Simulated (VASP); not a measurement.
# Nb16N (a cell with a defect) in VASP: single point with PBE

Aim: the single point of Nb16N (a cell with a defect) with PBE.

Everything below comes from runs of VASP 6.6.1. Logs are shortened: lines on timing, memory, paths and dates and some standing lists are left out, and cuts for length are marked.

### Step 1. The cell of the first run

The cell holds a defect, 17 atoms: a = 6.600 Å, b = 6.600 Å, c = 6.600 Å, α = 90.00°, β = 90.00°, γ = 90.00°.

### Step 2. Single point, PBE

Contents of INCAR:

```
PREC     = Accurate       # precision mode
ENCUT    = 520            # plane-wave cutoff, eV
EDIFF    = 1E-6           # SCF threshold, eV
ISMEAR   = -1             # smearing method
SIGMA    = 0.1            # smearing width, eV
LREAL    = Auto         
LASPH    = True           # aspherical terms in the spheres
NELM     = 80             # most SCF steps
ALGO     = Normal         # electronic algorithm
ISIF     = 2              # what is computed and relaxed
LWAVE    = False          # write WAVECAR
LCHARG   = False          # write CHGCAR
GGA      = PE             # functional
NBANDS   = 120            # bands
```

Contents of KPOINTS:

```
regular mesh
0
Gamma
  2 2 2
```

Contents of POSCAR:

```
Nb16N
1.0
    6.6000000000      0.0000000000      0.0000000000
    0.0000000000      6.6000000000      0.0000000000
    0.0000000000      0.0000000000      6.6000000000
Nb N
16 1
Direct
    0.0449177722      0.0072380663     -0.0002869027
    0.4547397807      0.0070752378     -0.0003048133
    0.0020399590      0.5072971862     -0.0002676383
    0.0019759713      0.0072685597      0.4997129273
    0.2498263965      0.2674730207      0.2599209985
    0.4976537735      0.5072177206     -0.0002649029
    0.4977007046      0.0072961870      0.4997041789
    0.7497993297      0.2504582428      0.2429670372
   -0.0063287781      0.5073609405      0.4997565820
    0.2498505028      0.7470671758      0.2599556805
    0.2498260150      0.2674272490      0.7395313015
    0.5060398268      0.5074084636      0.4997634666
    0.7498534123      0.7641172346      0.2428930759
    0.7498041021      0.2505049401      0.7565343578
    0.2498526816      0.7469889718      0.7394865020
    0.7498593271      0.7641507647      0.7566087238
    0.7498330228      0.0077629389     -0.0001739750
```

Potentials or basis: VASP PAW PBE potentials, release 64 (Nb_sv, N).

Started as:

```bash
$ cat potpaw_PBE.64/Nb_sv/POTCAR potpaw_PBE.64/N/POTCAR > POTCAR
$ mpirun -np 1 vasp_std > vasp.out
```

OUTCAR:

```text
PREC = Accurate
   ENCUT = 520
   EDIFF = 1E-6
   ISMEAR = -1
   LREAL = Auto
   LASPH = True
   NELM = 80
   ISIF = 2
   GGA = PE

 ion  position               nearest neighbor table
   1  0.045  0.007  1.000-  17 1.95   2 2.70  11 2.78  10 2.78   5 2.78  15 2.78  16 2.99  13 2.99
                            14 2.99   8 2.99
   2  0.455  0.007  1.000-  17 1.95   1 2.70  10 2.78  15 2.78  11 2.78   5 2.78  16 2.99  13 2.99
                            14 2.99   8 2.99
   3  0.002  0.507  1.000-  15 2.85   5 2.85  10 2.85  11 2.85  16 2.87  13 2.87  14 2.87   8 2.87

   4  0.002  0.007  0.500-  11 2.85  10 2.85   5 2.85  15 2.85  13 2.87   8 2.87  16 2.87  14 2.87

   5  0.250  0.267  0.260-   1 2.78   2 2.78   9 2.81  12 2.81   6 2.85   3 2.85   7 2.85   4 2.85

   6  0.498  0.507  1.000-   5 2.85  11 2.85  15 2.85  10 2.85  14 2.87   8 2.87  13 2.87  16 2.87

   7  0.498  0.007  0.500-  11 2.85  10 2.85   5 2.85  15 2.85   8 2.87  14 2.87  13 2.87  16 2.87

   8  0.750  0.250  0.243-  17 2.27   7 2.87   4 2.87   6 2.87   3 2.87  12 2.89   9 2.89   1 2.99
                             2 2.99
   9  0.994  0.507  0.500-  15 2.80  10 2.80  11 2.81   5 2.81  13 2.89  16 2.89  14 2.89   8 2.89

  10  0.250  0.747  0.260-   2 2.78   1 2.78  12 2.80   9 2.80   3 2.85   7 2.85   4 2.85   6 2.85

  11  0.250  0.267  0.740-   1 2.78   2 2.78   9 2.81  12 2.81   6 2.85   4 2.85   7 2.85   3 2.85

  12  0.506  0.507  0.500-  15 2.80  10 2.80  11 2.81   5 2.81  13 2.89  16 2.89  14 2.89   8 2.89

  13  0.750  0.764  0.243-  17 2.27   4 2.87   7 2.87   3 2.87   6 2.87  12 2.89   9 2.89   2 2.99
                             1 2.99
  14  0.750  0.251  0.757-  17 2.27   6 2.87   7 2.87   3 2.87   4 2.87  12 2.89   9 2.89   1 2.99
                             2 2.99
  15  0.250  0.747  0.739-   2 2.78   1 2.78  12 2.80   9 2.80   3 2.85   6 2.85   4 2.85   7 2.85

  16  0.750  0.764  0.757-  17 2.27   4 2.87   3 2.87   7 2.87   6 2.87  12 2.89   9 2.89   2 2.99
                             1 2.99
  17  0.750  0.008  1.000-   1 1.95   2 1.95   8 2.27  14 2.27  13 2.27  16 2.27

  LATTYP: Found a simple cubic cell.
 ALAT       =     6.6000000000

  Lattice vectors:

 A1 = (   6.6000000000,   0.0000000000,   0.0000000000)
 A2 = (   0.0000000000,   6.6000000000,   0.0000000000)
 A3 = (   0.0000000000,   0.0000000000,   6.6000000000)

Analysis of symmetry for initial positions (statically):
=====================================================================
 Subroutine PRICEL returns:
 Original cell was already a primitive cell.

 Routine SETGRP: Setting up the symmetry group for a
 simple cubic supercell.

 Subroutine GETGRP returns: Found  1 space group operations
 (whereof  1 operations were pure point group operations)
 out of a pool of 48 trial point group operations.

The static configuration has the point symmetry C_1 .

Analysis of symmetry for dynamics (positions and initial velocities):
=====================================================================
 Subroutine PRICEL returns:
 Original cell was already a primitive cell.

 Routine SETGRP: Setting up the symmetry group for a
 simple cubic supercell.

 Subroutine GETGRP returns: Found  1 space group operations
 (whereof  1 operations were pure point group operations)
 out of a pool of 48 trial point group operations.

The dynamic configuration has the point symmetry C_1 .

 Subroutine INISYM returns: Found  1 space group operations
 (whereof  1 operations are pure point group operations),
 and found     1 'primitive' translations

----------------------------------------------------------------------------------------

                                     Primitive cell

  volume of cell :     287.4960

  direct lattice vectors                    reciprocal lattice vectors
     6.600000000  0.000000000  0.000000000     0.151515152  0.000000000  0.000000000
     0.000000000  6.600000000  0.000000000     0.000000000  0.151515152  0.000000000
     0.000000000  0.000000000  6.600000000     0.000000000  0.000000000  0.151515152

  length of vectors
     6.600000000  6.600000000  6.600000000     0.151515152  0.151515152  0.151515152

  position of ions in fractional coordinates (direct lattice)
     0.044917772  0.007238066  0.999713097
     0.454739781  0.007075238  0.999695187
     0.002039959  0.507297186  0.999732362
     0.001975971  0.007268560  0.499712927
     0.249826396  0.267473021  0.259920999
     0.497653773  0.507217721  0.999735097
[... 9 lines left out ...]
     0.749859327  0.764150765  0.756608724
     0.749833023  0.007762939  0.999826025

  ion indices of the primitive-cell ions
   primitive index   ion index
                 1           1
                 2           2
                 3           3
                 4           4
                 5           5
                 6           6
[... 9 lines left out ...]
                16          16
                17          17

----------------------------------------------------------------------------------------

 KPOINTS: regular mesh

Automatic generation of k-mesh.
 Grid dimensions read from file:
 generate k-points for:    2    2    2

 Generating k-lattice:

  Cartesian coordinates                     Fractional coordinates (reciprocal lattice)
     0.075757576  0.000000000  0.000000000     0.500000000  0.000000000  0.000000000
     0.000000000  0.075757576  0.000000000     0.000000000  0.500000000  0.000000000
     0.000000000  0.000000000  0.075757576     0.000000000  0.000000000  0.500000000

  Length of vectors
     0.075757576  0.075757576  0.075757576

  Shift w.r.t. Gamma in fractional coordinates (k-lattice)
     0.000000000  0.000000000  0.000000000

 Subroutine IBZKPT returns following result:
 ===========================================

 Found      8 irreducible k-points:

 Following reciprocal coordinates:
            Coordinates               Weight
  0.000000  0.000000  0.000000      1.000000
  0.500000  0.000000  0.000000      1.000000
  0.000000  0.500000  0.000000      1.000000
  0.000000  0.000000  0.500000      1.000000
  0.500000  0.500000  0.000000      1.000000
  0.000000  0.500000  0.500000      1.000000
  0.500000  0.000000  0.500000      1.000000
  0.500000  0.500000  0.500000      1.000000
   k-points           NKPTS =      8   k-points in BZ     NKDIM =      8   number of bands    NBANDS=    120
   number of dos      NEDOS =    301   number of ions     NIONS =     17
   total plane-waves  NPLWV = 125000
   dimension x,y,z NGX =    50 NGY =   50 NGZ =   50
   dimension x,y,z NGXF=   100 NGYF=  100 NGZF=  100
   ions per type =              16   1
   NGX,Y,Z   is equivalent  to a cutoff of  12.59, 12.59, 12.59 a.u.
   NGXF,Y,Z  is equivalent  to a cutoff of  25.19, 25.19, 25.19 a.u.
 SYSTEM =  unknown system
   PREC   = accura    normal or accurate (medium, high low for compatibility)
   ISTART =      0    job   : 0-new  1-cont  2-samecut
   ICHARG =      2    charge: 1-file 2-atom 10-const
   ISPIN  =      1    spin polarized calculation?
   LNONCOLLINEAR =      F non collinear calculations
   LSORBIT =      F    spin-orbit coupling
   LASPH  =      T    aspherical Exc in radial PAW
   ENCUT  =  520.0 eV  38.22 Ry    6.18 a.u.  12.27 12.27 12.27*2*pi/ulx,y,z
   NELM   =     80;   NELMIN=  2; NELMDL= -5     # of ELM steps
   EDIFF  = 0.1E-05   stopping-criterion for ELM
   LREAL  =      T    real-space projection
   EDIFFG = 0.1E-04   stopping-criterion for IOM
   NSW    =      0    number of steps for IOM
   IBRION =     -1    ionic relax: 0-MD 1-quasi-New 2-CG
   NFREE  =      0    steps in history (QN), initial steepest desc. (CG)
   ISIF   =      2    stress and relaxation
   ISYM   =      2    0-nonsym 1-usesym 2-fastsym
   POTIM  = 0.5000    time-step for ionic-motion
   TEBEG  =    0.0;   TEEND  =   0.0 temperature during run
   PSTRESS=    0.0 pullay stress
   NELECT =     213.0000    total number of electrons
   NUPDOWN=      -1.0000    fix difference up-down
   EMIN   =  10.00;   EMAX   =-10.00  energy-range for DOS
   EFERMI =   0.00;   METHOD = LEGACY
   ISMEAR =    -1;   SIGMA  =   0.10  broadening in eV -4-tet -1-fermi 0-gaus
   EFERMI_NEDOS =   21; number of points for ismear=-14 and -15
   IALGO  =     38    algorithm
   IMIX   =      4    mixing-type and parameters
     AMIX     =   0.40;   BMIX     =  1.00
     AMIX_MAG =   1.60;   BMIX_MAG =  1.00
  volume/ion in A,a.u.               =      16.91       114.12
  Fermi-wavevector in a.u.,A,eV,Ry     =   1.481349  2.799344 29.856560  2.194395
  Thomas-Fermi vector in A             =   2.595270
   LORBIT       =      0    0 simple, 1 ext, 2 COOP (PROOUT), +10 PAW based schemes
   GGA     = PE    functional components
   LHFCALC =     F    Hartree Fock is set to
   AEXX    =    0.0000 exact exchange contribution
   IVDW    =     0    specifies the selected vdW correction
   LEPSILON=     F    determine dielectric tensor
   LRPA    =     F    only Hartree local field effects (RPA)
 non-spin polarized calculation
  energy-cutoff  :      520.00
  volume of cell :      287.50
 maximum number of plane-waves:      7809
 NGX is ok and might be reduce to    50

 number of electron     213.0000009 magnetization

 Free energy of the ion-electron system (eV)
  ---------------------------------------------------
  ext. energy  EPLUGINS =         0.00000000
  ---------------------------------------------------
  free energy    TOTEN  =      -174.57842237 eV

  energy without entropy =     -174.08869390  energy(sigma->0) =     -174.33355813

 E-fermi :  11.5582     XC(G=0): -12.6359

 val. band max:       11.5567750228   @ k =   0.0000   0.5000   0.0000
 cond. band min:      11.5851660089   @ k =   0.0000   0.0000   0.0000
 fundamental gap:      0.0283909862
 Fermi energy:        11.5582257460

 k-point     1 :       0.0000    0.0000    0.0000
  band No.  band energies     occupation
      1     -43.0436      2.00000
      2     -42.9353      2.00000
      3     -42.9353      2.00000
      4     -42.9136      2.00000
      5     -42.8790      2.00000
      6     -42.7759      2.00000
[... 110 lines left out ...]
    117      13.5487      0.00000
    118      13.5542      0.00000
[... 845 lines left out ...]
    117      14.1841      0.00000
    118      14.3403      0.00000
 [bands above 118 left out]

------------------------ aborting loop because EDIFF is reached ----------------------------------------

  FORCE on cell =-STRESS in cart. coord.  units (eV):
  Direction    XX          YY          ZZ          XY          YZ          ZX
  --------------------------------------------------------------------------------------
  -------------------------------------------------------------------------------------
  Total       22.7768237      7.4628626      7.4483027     -0.0044589     -0.0014682     -0.0008836
  in kB      126.9322378     41.5895499     41.5084096     -0.0248488     -0.0081821     -0.0049241
  external PRESSURE =      70.0100658 kB  Pullay stress =       0.0000000 kB

 VOLUME and BASIS-vectors are now :
 -----------------------------------------------------------------------------
  energy-cutoff  :      520.00
  volume of cell :      287.50
      direct lattice vectors                 reciprocal lattice vectors
     6.600000000  0.000000000  0.000000000     0.151515152  0.000000000  0.000000000
     0.000000000  6.600000000  0.000000000     0.000000000  0.151515152  0.000000000
     0.000000000  0.000000000  6.600000000     0.000000000  0.000000000  0.151515152

 POSITION                                       TOTAL-FORCE (eV/Angst)
 -----------------------------------------------------------------------------------
      0.29646      0.04777      6.59811        -0.065846     -0.001168      0.000805
      3.00128      0.04670      6.59799         0.067649      0.009472      0.001889
      0.01346      3.34816      6.59823         0.000356     -0.001519      0.001731
      0.01304      0.04797      3.29811         0.004750      0.003634      0.001321
      1.64885      1.76532      1.71548         0.001369     -0.000144      0.002231
      3.28451      3.34764      6.59825        -0.001528      0.004321      0.000934
[... 9 lines left out ...]
      4.94907      5.04340      4.99362        -0.000342     -0.011196     -0.013297
      4.94890      0.05124      6.59885        -0.000815     -0.014394     -0.002380
 -----------------------------------------------------------------------------------
    total drift:                               -0.000983      0.008284      0.000155

  FREE ENERGIE OF THE ION-ELECTRON SYSTEM (eV)
  ---------------------------------------------------
  free  energy   TOTEN  =      -174.5784223669 eV

  energy  without entropy=     -174.0886938956  energy(sigma->0) =     -174.33355813
```

Wall time 7.1 min (1 thread of Intel Xeon 6975P-C (Granite Rapids), shared host); peak memory 0.45 GiB.

What came out:

* Free energy: -174.5784 eV
* Pressure: 7.0 GPa
* Largest force: 0.068 eV/Å
* Band gap on the k mesh: zero (an odd number of electrons rules out a gap without spin polarisation)

Forces on the atoms (eV/Å):
```
Nb  -0.066 -0.001  0.001
Nb   0.068  0.009  0.002
Nb   0.000 -0.002  0.002
Nb   0.005  0.004  0.001
Nb   0.001  0.000  0.002
Nb  -0.002  0.004  0.001
Nb  -0.006  0.000  0.002
Nb   0.001  0.014  0.009
Nb  -0.008  0.000 -0.001
Nb  -0.001 -0.003  0.001
Nb   0.001  0.004 -0.003
Nb   0.005 -0.006 -0.002
Nb   0.000 -0.009  0.012
Nb   0.001  0.009 -0.009
Nb  -0.001  0.003 -0.001
Nb   0.000 -0.011 -0.013
N   -0.001 -0.014 -0.002
```

Levels at points of the mesh, in eV from the Fermi level:
| k point | band 104 | band 105 | band 106 | band 107 | band 108 | band 109 |
| --- | --- | --- | --- | --- | --- | --- |
| (0.00, 0.00, 0.00) | 0.63 | 0.65 | 0.65 | 0.70 | 0.75 | 0.75 |
| (0.50, 0.00, 0.00) | -0.15 | 0.05 | 0.05 | 0.37 | 0.37 | 0.53 |
| (0.00, 0.50, 0.00) | 0.00 | 0.05 | 0.07 | 0.09 | 0.25 | 0.25 |
| (0.00, 0.00, 0.50) | 0.00 | 0.05 | 0.07 | 0.09 | 0.25 | 0.25 |
| (0.50, 0.50, 0.00) | -0.38 | -0.36 | -0.34 | -0.21 | -0.21 | -0.04 |
| (0.00, 0.50, 0.50) | -0.51 | -0.46 | -0.46 | -0.41 | -0.23 | 0.03 |
| (0.50, 0.00, 0.50) | -0.38 | -0.36 | -0.33 | -0.21 | -0.21 | -0.04 |
| (0.50, 0.50, 0.50) | -1.18 | -1.18 | -1.18 | -1.18 | -1.12 | -1.05 |

Caveat: the k points lie up to 0.48 Å⁻¹ apart, too coarse for converged energies and pressures of a metal.

The gap in the log of VASP goes by the Fermi energy; the results here count the filled bands.